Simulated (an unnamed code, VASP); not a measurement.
**WS2: VASP beside the unnamed code**

The input INCAR:

```
SYSTEM = WS2
ALGO = Normal
DIPOL = 0.5 0.5 0.292
EDIFF = 1E-7
ENCUT = 520
GGA = PE
IDIPOL = 3
ISIF = 2
ISMEAR = -1
LASPH = .True.
LCHARG = .False.
LDIPOL = .True.
LREAL = .False.
LWAVE = .False.
NBANDS = 20
NELM = 60
PREC = Accurate
SIGMA = 0.02
```

File KPOINTS:

```
k-points
0
Gamma
  12 12 1
  0 0 0
```

File POSCAR:

```
WS2
1.0
    3.1803124565      0.0000000000      0.0000000000
   -1.5901562283      2.7542313793      0.0000000000
    0.0000000000      0.0000000000     30.8325707176
W S
1 2
Direct
    0.3333333333      0.6666666667      0.2918991116
    0.6666666667      0.3333333333      0.3424814063
    0.6666666667      0.3333333333      0.2413168168
```

Input for the unnamed code:

```yaml
crystal:
  lattice:
    - [3.1803124565, 0.0, 0.0]
    - [-1.5901562283, 2.7542313793, 0.0]
    - [0.0, 0.0, 30.8325707176]
  atoms:
    - { symbol: W, position: [0.3333333333, 0.6666666667, 0.2918991116] }
    - { symbol: S, position: [0.6666666667, 0.3333333333, 0.3424814063] }
    - { symbol: S, position: [0.6666666667, 0.3333333333, 0.2413168168] }
  periodic: [true, true, false]
kpoints:
  mp_grid: { grid: [12, 12, 1] }
  band_path:
    path: [[0.0, 0.0, 0.0], [0.5, 0.0, 0.0], [0.3333333333, 0.3333333333, 0.0]]
    npoints: 1
hamiltonian:
  xc: pbe
scf:
  occupations: { method: fermi_dirac, width: 0.02 }
  n_extra_bands: 4
output:
  forces: true
  stress: true
  eigenvalues: true
  write_density: true
  write_potential: true
  elf: true
  volumetric_format: npy
```

Alike in both runs: task single point; functional PBE; k mesh 12 × 12 × 1; occupations fermi-dirac, width 0.02 eV; no spin polarisation.

|  | VASP | unnamed code |
| --- | --- | --- |
| version | VASP 6.6.1 | unnamed code |
| potentials or method | VASP PAW PBE potentials, release 64 (W_sv, S) | plane waves, PAW |
| plane-wave cutoff (eV) | 520 | 420 |
| valence electrons in the cell | 26 | 26 |

The unnamed code gave:

| Quantity | Value |
| --- | --- |
| gap on the k mesh at the Fermi level (eV) | 1.81 |
| rms of the force components (eV/Å) | 0.132 |

Task: Which values does VASP return?

Result: gap on the k mesh at the Fermi level (eV): 1.81; rms of the force components (eV/Å): 0.134.

Atom by atom the forces differ by 0.002 eV/Å (rms over components).

Spin-orbit coupling is off throughout.

Time and hardware:

|  | VASP | unnamed code |
| --- | --- | --- |
| wall time | not given | 3.9 s |
| run on | 1 core | 4 threads |
| processor | Intel Xeon Platinum 8559C (Emerald Rapids) | Arm Neoverse V2 |
| launch command | `mpirun -np 1 vasp_std > vasp.out` | `dft run input.yaml --threads 4 --pin off --max-ram 5529MiB --backend cpu --events-out ev --progress --plain --runs-dir out` |

Each time is that of a single run on a host shared with other jobs, which can slow it. A time includes anything else that the run computed. The unnamed code was a development build. These times show the scale of the cost.
